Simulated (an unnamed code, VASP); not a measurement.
# Two plane-wave programs on HgTe

```
CELL_PARAMETERS angstrom
0.00000 3.10723 3.10723
3.10723 0.00000 3.10723
3.10723 3.10723 0.00000
ATOMIC_POSITIONS crystal
Hg 0.00000 0.00000 0.00000
Te 0.25000 0.25000 0.25000
```

Alike in both runs: task relaxation of cell and atoms; functional PBEsol; k mesh 12 × 12 × 12; occupations fermi-dirac, width 0.05 eV; no spin polarisation.

|  | VASP | unnamed code |
| --- | --- | --- |
| version | VASP 6.6.1 | unnamed code |
| potentials or method | VASP PAW PBE potentials, release 64 (Hg, Te) | PAW with the unnamed code's default frozen-core files, scalar-relativistic |
| plane-wave cutoff (eV) | 600 | 420 |
| valence electrons in the cell | 18 | 36 |

```tsv
	VASP	unnamed code	unnamed code less VASP
relaxed volume (Å³/atom)	34.56	34.51	-0.042
relaxed length of the cell vector where the two differ most in proportion (Å)	4.606	4.604	-0.0019
```

VASP's potentials were made for PBE, not for PBEsol. VASP's potentials hold 18 valence electrons a cell and the unnamed code's 36, so a difference there can come from the potentials and not from the codes.

Spin-orbit coupling is off throughout. Noted on VASP's run: the volume moved by over 15 %.

How long it took:

|  | VASP | unnamed code |
| --- | --- | --- |
| wall time | not given | 38 s |
| run on | 1 core | 1 thread |
| processor | Intel Xeon 8259CL | Arm Neoverse V1 |
| launch command | `mpirun -np 1 vasp_std > vasp.out` | `dft run input.yaml --threads 1 --pin off --max-ram 2048MiB --backend cpu --events-out ev --progress --plain --runs-dir out` |

Each time is that of a single run on a shared host, so it is rough. The unnamed code's time covers its whole relaxation, of 4 steps. The unnamed code was a development build.
